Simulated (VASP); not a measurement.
Set up this calculation in VASP 6.6.1, as the native input.

- Task: single point
- Functional: PBE
- Potentials or basis: VASP PAW PBE potentials, release 64 (W_sv, C, Ge_d, H)
- Cutoff: 520 eV
- k mesh: 4 × 4 × 1
- Occupations: gaussian, width 0.05 eV
- Spin: no spin polarisation
- Dipole correction: no
- Further INCAR settings: LREAL = Auto; ALGO = Normal; EDIFF = 1e-06; NBANDS = 95

The structure of GeH2W8C8 lies in POSCAR:

```
GeH2W8C8
1.0
    5.6955400000      0.0000000000      0.0000000000
   -2.8477700000      4.9324820000      0.0000000000
    0.0000000000      0.0000000000     16.1959050000
W C Ge H
8 8 1 2
Direct
    0.0000000000      0.0000000000      0.0617440026
   -0.0005559704      0.0010522086      0.2398138295
    0.0000000000      0.5000000000      0.0617440026
   -0.0011704110      0.5011647280      0.2356257338
    0.5000000000      0.0000000000      0.0617440026
    0.4996786573      0.0003152571      0.2424722793
    0.5000000000      0.5000000000      0.0617440026
    0.4989432573      0.5005524602      0.2398146322
    0.3339109235      0.1660804844      0.1464309034
    0.3343409975      0.1656624393      0.3209180345
    0.3335864121      0.6678516009      0.1448885382
    0.3360874620      0.6661828670      0.3201567310
    0.8321464409      0.1664141907      0.1448875503
    0.8338078877      0.1639093665      0.3201550639
    0.8319208809      0.6680780589      0.1439769497
    0.8335404065      0.6664518999      0.3128711239
    0.0300733753      0.4699200119      0.3932623710
    0.3183975085      0.1816093804      0.3878170439
   -0.0668051065      0.5667992301      0.4674344533
```

These files were run (other wordings do the same):

INCAR

```
SYSTEM = GeH2W8C8
ALGO     = Normal         ! electronic algorithm
EDIFF    = 1E-6           ! SCF threshold, eV
ENCUT    = 520            ! plane-wave cutoff, eV
GGA      = PE             ! functional
ISIF     = 2              ! what is computed and relaxed
ISMEAR   = 0              ! smearing method
LASPH    = .True.         ! aspherical terms in the spheres
LCHARG   = .False.        ! write CHGCAR
LREAL    = Auto         
LWAVE    = .False.        ! write WAVECAR
NBANDS   = 95             ! bands
NELM     = 60             ! most SCF steps
PREC     = Accurate       ! precision mode
SIGMA    = 0.05           ! smearing width, eV
```

KPOINTS

```
k-points
0
Gamma
  4 4 1
  0 0 0
```

Potentials or basis: VASP PAW PBE potentials, release 64 (W_sv, C, Ge_d, H).

The run is started by

```sh
$ cat potpaw_PBE.64/W_sv/POTCAR potpaw_PBE.64/C/POTCAR potpaw_PBE.64/Ge_d/POTCAR potpaw_PBE.64/H/POTCAR > POTCAR
$ mpirun -np 1 vasp_std > vasp.out
```

Results of the run:

```json
{
 "Largest force": "0.612 eV/Å",
 "Band gap on the k mesh": "zero (bands 80 and 81 overlap by 0.77 eV)"
}
```

Caveat: there is no dipole correction, which matters where the two faces differ; spin-orbit coupling is left out, which moves the levels of the heavy elements.

Run time: 17 min on 1 thread of Oxide Virtual Turin-like Processor (shared host), peak memory 0.62 GiB.
